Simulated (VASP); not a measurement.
## SiSn7: single point with PBE

The system is SiSn7.

```
CELL_PARAMETERS angstrom
0.00000 4.78643 4.78643
4.78643 0.00000 4.78643
4.78643 4.78643 0.00000
ATOMIC_POSITIONS crystal
Si 0.50000 0.50000 0.50000
Sn 0.50056 0.99944 0.99944
Sn 0.99944 0.50056 0.50056
Sn 0.99944 0.50056 0.99944
Sn 0.50056 0.99944 0.50056
Sn 0.99944 0.99944 0.50056
Sn 0.50056 0.50056 0.99944
Sn 0.00000 0.00000 0.00000
```

The cell was generated, and may not be a known phase.

```yaml
Program: VASP 6.6.1
Task: single point
Functional: PBE
Potentials_or_basis: VASP PAW PBE potentials, release 64 (Si, Sn_d)
Cutoff: 500 eV
k_mesh: 3 × 3 × 3
Occupations: gaussian, width 0.2 eV
Spin: no spin polarisation
Dipole_correction: no
Further_INCAR_settings: ALGO = Normal; EDIFF = 1e-06; NBANDS = 61
```

```
Pressure               : -0.4 GPa
Largest force          : 0.021 eV/Å
Band gap on the k mesh : zero (bands 51 and 52 overlap by 1.67 eV)
```

Forces in eV/Å, atoms in the order of the input:
```
Si   0.000  0.000  0.000
Sn   0.021  0.000  0.000
Sn  -0.021  0.000  0.000
Sn   0.000  0.021  0.000
Sn   0.000 -0.021  0.000
Sn   0.000  0.000  0.021
Sn   0.000  0.000 -0.021
Sn   0.000  0.000  0.000
```

Levels at points of the mesh, in eV from the Fermi level:
| k point | band 47 | band 48 | band 49 | band 50 | band 51 | band 52 | band 53 | band 54 | band 55 | band 56 |
| --- | --- | --- | --- | --- | --- | --- | --- | --- | --- | --- |
| (0.00, 0.00, 0.00) | -4.53 | -3.56 | -3.56 | -3.56 | 1.72 | 1.72 | 1.72 | 2.10 | 2.10 | 2.10 |

Wall time 99 s on 1 thread of Intel(R) Xeon(R) Processor (Emerald Rapids) (shared host), peak memory 0.34 GiB.

Caveat: the k points lie up to 0.38 Å⁻¹ apart, too coarse for converged energies and pressures of a metal; spin-orbit coupling is left out, which moves the levels of the heavy elements.
